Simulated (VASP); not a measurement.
# WS2 in VASP: further runs

Runs on WS2. Level: LDA. Tasks: single point.

Program: VASP 6.6.1. These are calculated values, not measurements. Logs are shortened: lines on timing, memory, paths and dates and some standing lists are left out, and cuts for length are marked.

## Step 1: The cell of the first run

The cell holds a slab with vacuum, 6 atoms: a = 3.239 Å, b = 3.239 Å, c = 24.082 Å, α = 90.00°, β = 90.00°, γ = 120.00°.

## Step 2: Single point, LDA

INCAR

```
  ALGO = Normal
  EDIFF = 1E-6
  ENCUT = 500
  GGA_COMPAT = F
  ISIF = 2
  ISMEAR = -1
  LASPH = T
  LCHARG = F
  LREAL = F
  LWAVE = F
  NBANDS = 35
  NELM = 120
  PREC = Accurate
  SIGMA = 0.1
```

KPOINTS

```
k-points
0
Gamma
  8 8 1
```

POSCAR

```
WS2
1.0
    3.2388231373      0.0000000000      0.0000000000
   -1.6194064813      2.8049023770      0.0000000000
    0.0000000000      0.0000000000     24.0822715182
W S
2 4
Direct
    0.3333333333      0.6666666667      0.6373200000
    0.6666666667      0.3333333333      0.3626800000
    0.3333333333      0.6666666667      0.2968200000
    0.6666666667      0.3333333333      0.5714400000
    0.3333333333      0.6666666667      0.4285600000
    0.6666666667      0.3333333333      0.7031800000
```

Potentials or basis: VASP PAW LDA potentials, release 64 (W_sv, S).

On the command line:

```
$ cat potpaw_LDA.64/W_sv/POTCAR potpaw_LDA.64/S/POTCAR > POTCAR
$ mpirun -np 1 vasp_std > vasp.out
```

OUTCAR:

```text
EDIFF = 1E-6
   ENCUT = 500
   ISIF = 2
   ISMEAR = -1
   LASPH = T
   LREAL = F
   NELM = 120
   PREC = Accurate

 ion  position               nearest neighbor table
   1  0.333  0.667  0.637-   6 2.45   6 2.45   6 2.45   4 2.45   4 2.45   4 2.45
   2  0.667  0.333  0.363-   3 2.45   3 2.45   3 2.45   5 2.45   5 2.45   5 2.45
   3  0.333  0.667  0.297-   2 2.45   2 2.45   2 2.45
   4  0.667  0.333  0.571-   1 2.45   1 2.45   1 2.45
   5  0.333  0.667  0.429-   2 2.45   2 2.45   2 2.45
   6  0.667  0.333  0.703-   1 2.45   1 2.45   1 2.45

  LATTYP: Found a hexagonal cell.
 ALAT       =     3.2388231373
 C/A-ratio  =     7.4355006425

  Lattice vectors:

 A1 = (   3.2388231373,   0.0000000000,   0.0000000000)
 A2 = (  -1.6194064813,   2.8049023770,   0.0000000000)
 A3 = (   0.0000000000,   0.0000000000,  24.0822715182)

Analysis of symmetry for initial positions (statically):
=====================================================================
 Subroutine PRICEL returns:
 Original cell was already a primitive cell.

 Routine SETGRP: Setting up the symmetry group for a
 hexagonal supercell.

 Subroutine GETGRP returns: Found 12 space group operations
 (whereof 12 operations were pure point group operations)
 out of a pool of 24 trial point group operations.

The static configuration has the point symmetry D_3d.

Analysis of symmetry for dynamics (positions and initial velocities):
=====================================================================
 Subroutine PRICEL returns:
 Original cell was already a primitive cell.

 Routine SETGRP: Setting up the symmetry group for a
 hexagonal supercell.

 Subroutine GETGRP returns: Found 12 space group operations
 (whereof 12 operations were pure point group operations)
 out of a pool of 24 trial point group operations.

The dynamic configuration has the point symmetry D_3d.

 Subroutine INISYM returns: Found 12 space group operations
 (whereof 12 operations are pure point group operations),
 and found     1 'primitive' translations

----------------------------------------------------------------------------------------

                                     Primitive cell

  volume of cell :     218.7774

  direct lattice vectors                    reciprocal lattice vectors
     3.238823137  0.000000000  0.000000000     0.308754124  0.178258763  0.000000000
    -1.619406481  2.804902377  0.000000000     0.000000000  0.356518647  0.000000000
     0.000000000  0.000000000 24.082271518     0.000000000  0.000000000  0.041524322

  length of vectors
     3.238823137  3.238819954 24.082271518     0.356518296  0.356518647  0.041524322

  position of ions in fractional coordinates (direct lattice)
     0.333333333  0.666666667  0.637320000
     0.666666667  0.333333333  0.362680000
     0.333333333  0.666666667  0.296820000
     0.666666667  0.333333333  0.571440000
     0.333333333  0.666666667  0.428560000
     0.666666667  0.333333333  0.703180000

  ion indices of the primitive-cell ions
   primitive index   ion index
                 1           1
                 2           2
                 3           3
                 4           4
                 5           5
                 6           6

----------------------------------------------------------------------------------------

 KPOINTS: k-points

Automatic generation of k-mesh.
 Grid dimensions read from file:
 generate k-points for:    8    8    1

 Generating k-lattice:

  Cartesian coordinates                     Fractional coordinates (reciprocal lattice)
     0.038594265  0.022282345  0.000000000     0.125000000  0.000000000  0.000000000
     0.000000000  0.044564831  0.000000000     0.000000000  0.125000000  0.000000000
     0.000000000  0.000000000  0.041524322     0.000000000  0.000000000  1.000000000

  Length of vectors
     0.044564787  0.044564831  0.041524322

  Shift w.r.t. Gamma in fractional coordinates (k-lattice)
     0.000000000  0.000000000  0.000000000

 Subroutine IBZKPT returns following result:
 ===========================================

 Found     10 irreducible k-points:

 Following reciprocal coordinates:
            Coordinates               Weight
  0.000000  0.000000  0.000000      1.000000
  0.125000  0.000000  0.000000      6.000000
  0.250000  0.000000  0.000000      6.000000
  0.375000  0.000000  0.000000      6.000000
  0.500000  0.000000  0.000000      3.000000
  0.125000  0.125000  0.000000      6.000000
  0.250000  0.125000  0.000000     12.000000
  0.375000  0.125000  0.000000     12.000000
  0.250000  0.250000  0.000000      6.000000
  0.375000  0.250000  0.000000      6.000000
   k-points           NKPTS =     10   k-points in BZ     NKDIM =     10   number of bands    NBANDS=     35
   number of dos      NEDOS =    301   number of ions     NIONS =      6
   total plane-waves  NPLWV = 103680
   dimension x,y,z NGX =    24 NGY =   24 NGZ =  180
   dimension x,y,z NGXF=    48 NGYF=   48 NGZF=  360
   ions per type =               2   4
   NGX,Y,Z   is equivalent  to a cutoff of  12.32, 12.32, 12.43 a.u.
   NGXF,Y,Z  is equivalent  to a cutoff of  24.64, 24.64, 24.85 a.u.
 SYSTEM =  unknown system
   PREC   = accura    normal or accurate (medium, high low for compatibility)
   ISTART =      0    job   : 0-new  1-cont  2-samecut
   ICHARG =      2    charge: 1-file 2-atom 10-const
   ISPIN  =      1    spin polarized calculation?
   LNONCOLLINEAR =      F non collinear calculations
   LSORBIT =      F    spin-orbit coupling
   LASPH  =      T    aspherical Exc in radial PAW
   ENCUT  =  500.0 eV  36.75 Ry    6.06 a.u.   5.91  5.91 43.91*2*pi/ulx,y,z
   NELM   =    120;   NELMIN=  2; NELMDL= -5     # of ELM steps
   EDIFF  = 0.1E-05   stopping-criterion for ELM
   LREAL  =      F    real-space projection
   EDIFFG = 0.1E-04   stopping-criterion for IOM
   NSW    =      0    number of steps for IOM
   IBRION =     -1    ionic relax: 0-MD 1-quasi-New 2-CG
   NFREE  =      0    steps in history (QN), initial steepest desc. (CG)
   ISIF   =      2    stress and relaxation
   ISYM   =      2    0-nonsym 1-usesym 2-fastsym
   POTIM  = 0.5000    time-step for ionic-motion
   TEBEG  =    0.0;   TEEND  =   0.0 temperature during run
   PSTRESS=    0.0 pullay stress
   NELECT =      52.0000    total number of electrons
   NUPDOWN=      -1.0000    fix difference up-down
   EMIN   =  10.00;   EMAX   =-10.00  energy-range for DOS
   EFERMI =   0.00;   METHOD = LEGACY
   ISMEAR =    -1;   SIGMA  =   0.10  broadening in eV -4-tet -1-fermi 0-gaus
   EFERMI_NEDOS =   21; number of points for ismear=-14 and -15
   IALGO  =     38    algorithm
   IMIX   =      4    mixing-type and parameters
     AMIX     =   0.40;   BMIX     =  1.00
     AMIX_MAG =   1.60;   BMIX_MAG =  1.00
  volume/ion in A,a.u.               =      36.46       246.06
  Fermi-wavevector in a.u.,A,eV,Ry     =   1.014087  1.916346 13.991851  1.028372
  Thomas-Fermi vector in A             =   2.147294
   LORBIT       =      0    0 simple, 1 ext, 2 COOP (PROOUT), +10 PAW based schemes
   GGA     = CA    functional components
   LHFCALC =     F    Hartree Fock is set to
   AEXX    =    0.0000 exact exchange contribution
   IVDW    =     0    specifies the selected vdW correction
   LEPSILON=     F    determine dielectric tensor
   LRPA    =     F    only Hartree local field effects (RPA)
 non-spin polarized calculation
  energy-cutoff  :      500.00
  volume of cell :      218.78
 maximum number of plane-waves:      5588
 NGX is ok and might be reduce to    24

 number of electron      52.0000020 magnetization

 Free energy of the ion-electron system (eV)
  ---------------------------------------------------
  ext. energy  EPLUGINS =         0.00000000
  ---------------------------------------------------
  free energy    TOTEN  =       -51.99692781 eV

  energy without entropy =      -51.99679968  energy(sigma->0) =      -51.99686374

 E-fermi :   1.1443     XC(G=0):  -6.1329

 val. band max:        0.4850414613   @ k =   0.0000   0.0000   0.0000
 cond. band min:       2.1085325742   @ k =   0.3750   0.2500   0.0000
 fundamental gap:      1.6234911129
 Fermi energy:         1.1442769341

 k-point     1 :       0.0000    0.0000    0.0000
  band No.  band energies     occupation
      1     -73.4733      2.00000
      2     -73.4733      2.00000
      3     -37.9229      2.00000
      4     -37.9229      2.00000
      5     -37.8072      2.00000
      6     -37.8072      2.00000
[... 27 lines left out ...]
     34       3.0806      0.00000
     35       4.9737      0.00000

 k-point     2 :       0.1250    0.0000    0.0000
  band No.  band energies     occupation
      1     -73.4714      2.00000
      2     -73.4714      2.00000
      3     -37.9157      2.00000
      4     -37.9157      2.00000
      5     -37.8483      2.00000
      6     -37.8483      2.00000
[... 27 lines left out ...]
     34       3.3421      0.00000
     35       5.7867      0.00000

 k-point     3 :       0.2500    0.0000    0.0000
  band No.  band energies     occupation
      1     -73.4668      2.00000
      2     -73.4667      2.00000
      3     -37.9463      2.00000
      4     -37.9463      2.00000
      5     -37.8983      2.00000
      6     -37.8983      2.00000
[... 27 lines left out ...]
     34       4.0789      0.00000
     35       6.6452      0.00000
[... 191 lines left out ...]
 k-point     9 :       0.2500    0.2500    0.0000
  band No.  band energies     occupation
      1     -73.4602      2.00000
      2     -73.4602      2.00000
      3     -38.0314      2.00000
      4     -38.0314      2.00000
      5     -37.9249      2.00000
      6     -37.9249      2.00000
[... 27 lines left out ...]
     34       5.0733      0.00000
     35       6.7293      0.00000

 k-point    10 :       0.3750    0.2500    0.0000
  band No.  band energies     occupation
      1     -73.4588      2.00000
      2     -73.4588      2.00000
      3     -38.0345      2.00000
      4     -38.0345      2.00000
      5     -37.9569      2.00000
      6     -37.9569      2.00000
[... 27 lines left out ...]
     34       5.1887      0.00000
     35       6.2366      0.00000

------------------------ aborting loop because EDIFF is reached ----------------------------------------

  FORCE on cell =-STRESS in cart. coord.  units (eV):
  Direction    XX          YY          ZZ          XY          YZ          ZX
  --------------------------------------------------------------------------------------
  -------------------------------------------------------------------------------------
  Total       -9.2236443     -9.2236395     -7.9091185     -0.0000167      0.0000000     -0.0000000
  in kB      -67.5477206    -67.5476850    -57.9210240     -0.0001225      0.0000000     -0.0000000
  external PRESSURE =     -64.3388099 kB  Pullay stress =       0.0000000 kB

 VOLUME and BASIS-vectors are now :
 -----------------------------------------------------------------------------
  energy-cutoff  :      500.00
  volume of cell :      218.78
      direct lattice vectors                 reciprocal lattice vectors
     3.238823137  0.000000000  0.000000000     0.308754124  0.178258763  0.000000000
    -1.619406481  2.804902377  0.000000000     0.000000000  0.356518647  0.000000000
     0.000000000  0.000000000 24.082271518     0.000000000  0.000000000  0.041524322

 POSITION                                       TOTAL-FORCE (eV/Angst)
 -----------------------------------------------------------------------------------
      0.00000      1.86993     15.34811         0.000000      0.000000     -0.000786
      1.61941      0.93497      8.73416        -0.000000      0.000000      0.000786
      0.00000      1.86993      7.14810        -0.000000      0.000000      1.188093
      1.61941      0.93497     13.76157         0.000000     -0.000000      1.100565
      0.00000      1.86993     10.32070        -0.000000      0.000000     -1.100565
      1.61941      0.93497     16.93417         0.000000     -0.000000     -1.188093
 -----------------------------------------------------------------------------------
    total drift:                                0.000000     -0.000000      0.000000

  FREE ENERGIE OF THE ION-ELECTRON SYSTEM (eV)
  ---------------------------------------------------
  free  energy   TOTEN  =       -51.9969278064 eV

  energy  without entropy=      -51.9967996787  energy(sigma->0) =      -51.99686374
```

Wall time 2.3 min (1 thread of Intel Xeon 8481C, shared host); peak memory 0.27 GiB.

What came out:

- Free energy: -51.9969 eV
- Largest force: 1.188 eV/Å
- Band gap on the k mesh: 1.62 eV (least direct gap 2.06 eV)

Forces in eV/Å, atoms in the order of the input:
```
W    0.000  0.000 -0.001
W    0.000  0.000  0.001
S    0.000  0.000  1.188
S    0.000  0.000  1.101
S    0.000  0.000 -1.101
S    0.000  0.000 -1.188
```

Levels at points of the mesh, in eV from the valence-band top:
| k point | band 23 | band 24 | band 25 | band 26 | band 27 | band 28 | band 29 | band 30 |
| --- | --- | --- | --- | --- | --- | --- | --- | --- |
| (0.00, 0.00, 0.00) | -1.87 | -1.87 | -0.43 | 0.00 | 2.44 | 2.44 | 2.44 | 2.44 |
| (0.50, 0.00, 0.00) | -1.56 | -1.52 | -1.16 | -1.12 | 2.31 | 2.32 | 2.72 | 2.79 |

Caveat: there is no dipole correction, which matters where the two faces differ; spin-orbit coupling is left out, which moves the levels of the heavy elements.

## Step 3: Single point, LDA

This run uses another cell than the first one.

INCAR

```
PREC = Accurate ; ENCUT = 500
EDIFF = 1E-6 ; ISMEAR = -1
SIGMA = 0.1 ; LREAL = False
LASPH = True ; NELM = 120
ALGO = Normal ; ISIF = 2
LWAVE = False ; LCHARG = False
GGA = CA ; NBANDS = 35
GGA_COMPAT = False
```

KPOINTS

```
regular mesh
0
Gamma
  8 8 1
```

POSCAR, as its differences from that of step 2:

```diff
@@ -2,5 +2,5 @@
 1.0
-    3.2388231373      0.0000000000      0.0000000000
-   -1.6194064813      2.8049023770      0.0000000000
-    0.0000000000      0.0000000000     24.0822715182
+    3.2112573483      0.0000000000      0.0000000000
+   -1.6056236301      2.7810297097      0.0000000000
+    0.0000000000      0.0000000000     23.8773060760
 W S
```

Potentials or basis: VASP PAW LDA potentials, release 64 (W_sv, S).

On the command line:

```
$ cat potpaw_LDA.64/W_sv/POTCAR potpaw_LDA.64/S/POTCAR > POTCAR
$ mpirun -np 1 vasp_std > vasp.out
```

It took 2.4 min on 1 thread of Intel Xeon 8481C, shared host; peak memory 0.27 GiB.

It converged, with:

```
Free energy            : -52.1895 eV
Largest force          : 0.788 eV/Å
Band gap on the k mesh : 1.65 eV (least direct gap 2.13 eV)
```

Forces in eV/Å, atoms in the order of the input:
```
W    0.000  0.000  0.000
W    0.000  0.000  0.000
S    0.000  0.000  0.788
S    0.000  0.000  0.702
S    0.000  0.000 -0.702
S    0.000  0.000 -0.788
```

Levels at points of the mesh, in eV from the valence-band top:
```csv
k point,band 22,band 23,band 24,band 25,band 26,band 27,band 28,band 29,band 30,band 31
"(0.00, 0.00, 0.00)",-1.92,-1.91,-1.91,-0.47,0.00,2.50,2.50,2.50,2.50,2.65
"(0.50, 0.00, 0.00)",-2.33,-1.58,-1.53,-1.20,-1.16,2.39,2.40,2.81,2.89,3.48
```

Caveat: there is no dipole correction, which matters where the two faces differ; spin-orbit coupling is left out, which moves the levels of the heavy elements.
